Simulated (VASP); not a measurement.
Write the native input for VASP 6.6.1 that does the following.

- Task: single point
- Functional: r2SCAN
- Potentials or basis: VASP PAW PBE potentials, release 64 (Zn, Si, P)
- Cutoff: 440 eV
- k mesh: 4 × 4 × 4
- Occupations: fermi-dirac, width 0.086 eV
- Spin: no spin polarisation
- Dipole correction: no
- Further INCAR settings: ALGO = Normal; EDIFF = 1e-06; NBANDS = 36

ZnSiP2:

```xyz
8
Lattice="-2.6882 2.6882 5.2341 2.6882 -2.6882 5.2341 2.6882 2.6882 -5.2341" Properties=species:S:1:pos:R:3 pbc="T T T"
Zn    0.0235   -0.0256    0.0541
Zn    0.0026    2.7083    2.5856
Si    0.0006    0.0042    5.1601
Si    2.6567    0.0449    2.5787
P     1.4657    1.4390    1.3593
P     1.2408    1.2854    6.4479
P     1.2777    3.8867   -1.2832
P     1.3622   -1.2800    3.9378
```

One way to write it, as run:

POSCAR

```
ZnSiP2
1.0
   -2.6881834136      2.6881834136      5.2340656956
    2.6881834136     -2.6881834136      5.2340656956
    2.6881834136      2.6881834136     -5.2340656956
Zn Si P
2 2 4
Direct
    0.0004165515      0.0095509728     -0.0003772064
    0.7507414843      0.2474694631      0.5042217332
    0.4937181999      0.4930463708      0.0008883322
    0.2546906236      0.7404755568      0.5024965905
    0.3975000911      0.4024738961      0.5402739607
    0.8550386674      0.8467416145      0.4698712125
    0.6003387848      0.1150739054      0.9605825209
    0.1380913905      0.6295373958      0.0152880193
```

INCAR.step1

```
SYSTEM = ZnSiP2
ALGO = Normal
EDIFF = 1E-5
ENCUT = 440
GGA = PE
GGA_COMPAT = .FALSE.
ISMEAR = -1
LASPH = .TRUE.
LCHARG = .FALSE.
LREAL = .FALSE.
LWAVE = .TRUE.
NBANDS = 36
NELM = 120
PREC = Accurate
SIGMA = 0.086
```

INCAR.step2

```
SYSTEM = ZnSiP2
ALGO = Normal
EDIFF = 1E-6
ENCUT = 440
GGA_COMPAT = .FALSE.
ISIF = 2
ISMEAR = -1
ISTART = 1
LASPH = .TRUE.
LCHARG = .FALSE.
LMIXTAU = .TRUE.
LREAL = .FALSE.
LWAVE = .FALSE.
METAGGA = R2SCAN
NBANDS = 36
NELM = 120
PREC = Accurate
SIGMA = 0.086
```

KPOINTS

```
k-points
0
G
  4 4 4
  0 0 0
```

Potentials or basis: VASP PAW PBE potentials, release 64 (Zn, Si, P).

Command:

```console
$ cat potpaw_PBE.64/Zn/POTCAR potpaw_PBE.64/Si/POTCAR potpaw_PBE.64/P/POTCAR > POTCAR
$ cp INCAR.step1 INCAR
$ mpirun -np 1 vasp_std > vasp.out
$ cp INCAR.step2 INCAR
$ mpirun -np 1 vasp_std > vasp.out
```

It gave:

| Item | Value |
| --- | --- |
| Pressure | 0.3 GPa |
| Largest force | 1.536 eV/Å |
| Band gap on the k mesh | 1.49 eV |

Caveat: the atoms stand as in a frame of molecular dynamics; the PAW data sets were made with another functional, which shifts forces and pressure a little.

Run time: 6.2 min on 1 thread of Intel(R) Xeon(R) 6975P-C (Granite Rapids) (shared host), peak memory 0.43 GiB.
